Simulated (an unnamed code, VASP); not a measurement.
GaP2 in VASP and in the unnamed code

Contents of INCAR:

```
ALGO = Normal
EDIFF = 1E-6
EDIFFG = -0.01
ENCUT = 600
GGA = PE
IBRION = 2
ISIF = 3
ISMEAR = 0
LASPH = T
LCHARG = F
LREAL = F
LWAVE = F
NELM = 100
NSW = 100
PREC = Accurate
SIGMA = 0.1
```

File KPOINTS:

```
k-points
0
Gamma
  6 6 8
```

The input POSCAR:

```
GaP2
1.0
    4.9346187066      0.0000000000      0.0000000000
    0.0000000000      6.1378444721      0.0000000000
    0.0000000000      0.0000000000      3.6713431875
Ga P
2 4
Direct
    0.5000000000      0.0000000000      0.5000000000
    0.0000000000      0.5000000000      0.0000000000
    0.1663767795      0.1055121693      0.0000000000
    0.8336232205      0.8944878307      0.0000000000
    0.6663767795      0.3944878307      0.5000000000
    0.3336232205      0.6055121693      0.5000000000
```

Input for the unnamed code:

```yaml
crystal:
  lattice:
    - [4.9346187066, 0.0, 0.0]
    - [0.0, 6.1378444721, 0.0]
    - [0.0, 0.0, 3.6713431875]
  atoms:
    - { symbol: Ga, position: [0.5, 0.0, 0.5] }
    - { symbol: Ga, position: [0.0, 0.5, 0.0] }
    - { symbol: P, position: [0.1663767795, 0.1055121693, 0.0] }
    - { symbol: P, position: [0.8336232205, 0.8944878307, 0.0] }
    - { symbol: P, position: [0.6663767795, 0.3944878307, 0.5] }
    - { symbol: P, position: [0.3336232205, 0.6055121693, 0.5] }
basis:
  ecutwfc: 420
kpoints:
  mp_grid: { grid: [6, 6, 8] }
hamiltonian:
  xc: pbe
scf:
  occupations: { method: gaussian, width: 0.1 }
output:
  forces: true
  stress: true
  eigenvalues: true
relax:
  adjacent_minimum: "off"
  f_tol: 0.01
  max_steps: 80
  cell: { stress_tol: 0.05 }
```

Alike in both runs: task relaxation of cell and atoms; functional PBE; k mesh 6 × 6 × 8; occupations gaussian, width 0.1 eV; no spin polarisation.

|  | VASP | unnamed code |
| --- | --- | --- |
| version | VASP 6.6.1 | unnamed code |
| potentials or method | VASP PAW PBE potentials, release 64 (Ga_d, P) | scalar-relativistic, plane waves, PAW |
| plane-wave cutoff (eV) | 600 | 420 |
| valence electrons in the cell | 46 | 46 |

VASP gave:

| Property | Result |
| --- | --- |
| gap on the k mesh at the Fermi level, each at its own relaxed structure (eV) | none |
| relaxed volume (Å³/atom) | 18.45 |
| relaxed length of the cell vector where the two differ most in proportion (Å) | 6.127 |

Problem. What did the unnamed code give for the same quantities?

Solution. gap on the k mesh at the Fermi level, each at its own relaxed structure (eV): none; relaxed volume (Å³/atom): 18.44; relaxed length of the cell vector where the two differ most in proportion (Å): 6.126.

A gap of «none» marks a metal or a gap that the smearing closes.

Cost of the runs:

|  | VASP | unnamed code |
| --- | --- | --- |
| wall time | not given | 43 s |
| run on | 1 core | 1 thread |
| processor | Intel Xeon Platinum 8259CL (Skylake/Cascade Lake) | Intel Xeon 6975P-C (Granite Rapids) |
| launch command | `mpirun -np 1 vasp_std > vasp.out` | `dft run input.yaml --threads 1 --pin off --max-ram 2560MiB --backend cpu --events-out ev --progress --plain --runs-dir out` |

Each run was timed once on a shared host, so it is rough. The unnamed code's time covers its whole relaxation, of 5 steps. The unnamed code was a development build.
